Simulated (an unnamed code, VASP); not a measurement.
**One calculation of CdSe, two programs**

The input INCAR:

```
ALGO = Normal
EDIFF = 1E-6
EDIFFG = -0.01
ENCUT = 600
GGA = RE
IBRION = 2
ISIF = 3
ISMEAR = -1
IVDW = 12
LASPH = True
LCHARG = False
LREAL = False
LWAVE = False
NELM = 80
NSW = 60
PREC = Accurate
SIGMA = 0.05
```

Contents of KPOINTS:

```
k-points
0
Gamma
  7 7 4
```

File POSCAR:

```
CdSe
1.0
    4.3000000000      0.0000000000      0.0000000000
   -2.1500000000      3.7239092363      0.0000000000
    0.0000000000      0.0000000000      7.0200000000
Cd Se
2 2
Direct
    0.6666666667      0.3333333333      0.5000000000
    0.3333333333      0.6666666667      0.0000000000
    0.6666666667      0.3333333333      0.8850000000
    0.3333333333      0.6666666667      0.3850000000
```

The input input.yaml:

```yaml
crystal:
  lattice:
    - [4.3, 0.0, 0.0]
    - [-2.15, 3.7239092363, 0.0]
    - [0.0, 0.0, 7.02]
  atoms:
    - { symbol: Cd, position: [0.6666666667, 0.3333333333, 0.5] }
    - { symbol: Cd, position: [0.3333333333, 0.6666666667, 0.0] }
    - { symbol: Se, position: [0.6666666667, 0.3333333333, 0.885] }
    - { symbol: Se, position: [0.3333333333, 0.6666666667, 0.385] }
hamiltonian:
  xc: revpbe
  pseudopotentials: { kind: paw }
  dispersion: d3bj
kpoints:
  mp_grid: { grid: [7, 7, 4] }
scf:
  occupations: { method: fermi_dirac, width: 0.05 }
output:
  forces: true
  stress: true
  write_density: true
  write_potential: true
  elf: true
  volumetric_format: npy
relax:
  f_tol: 0.01
  max_steps: 40
  cell: { stress_tol: 0.05 }
```

Alike in both runs: task relaxation of cell and atoms; functional revPBE; dispersion D3(BJ); k mesh 7 × 7 × 4; occupations fermi-dirac, width 0.05 eV; no spin polarisation.

|  | VASP | unnamed code |
| --- | --- | --- |
| version | VASP 6.6.1 | unnamed code |
| potentials or method | VASP PAW PBE potentials, release 64 (Cd, Se) | unnamed-code PAW |
| plane-wave cutoff (eV) | 600 | 420 |
| valence electrons in the cell | 36 | 72 |

```tsv
	VASP	unnamed code	unnamed code less VASP
gap on the k mesh at the Fermi level, each at its own relaxed structure (eV)	0.77	0.78	+0.015
relaxed volume (Å³/atom)	28.40	28.25	-0.156
relaxed length of the cell vector where the two differ most in proportion (Å)	7.056	7.041	-0.0148
```

VASP's potentials were made for PBE, not for revPBE. VASP's potentials hold 36 valence electrons a cell and the unnamed code's 72, so a difference there can come from the potentials and not from the codes.

Noted on the unnamed code's run: odd divisions of the mesh miss points on the zone boundary, where band edges often lie, so the gap on the mesh can be too wide; the plane-wave basis is chosen anew once the cell has moved, so the energies of steps on either side of that aren't comparable.

How long it took:

- unnamed code: 72 s of wall time on 2 threads of an Intel Xeon at 2.5 GHz (Skylake/Cascade Lake), started by `dft run input.yaml --threads 2 --pin off --max-ram 5632MiB --backend cpu --events-out ev --progress --plain --runs-dir out`.

Each run was timed once on a host shared with other jobs, which can slow it. The unnamed code's time covers its whole relaxation, of 5 steps. The unnamed code was a development build.
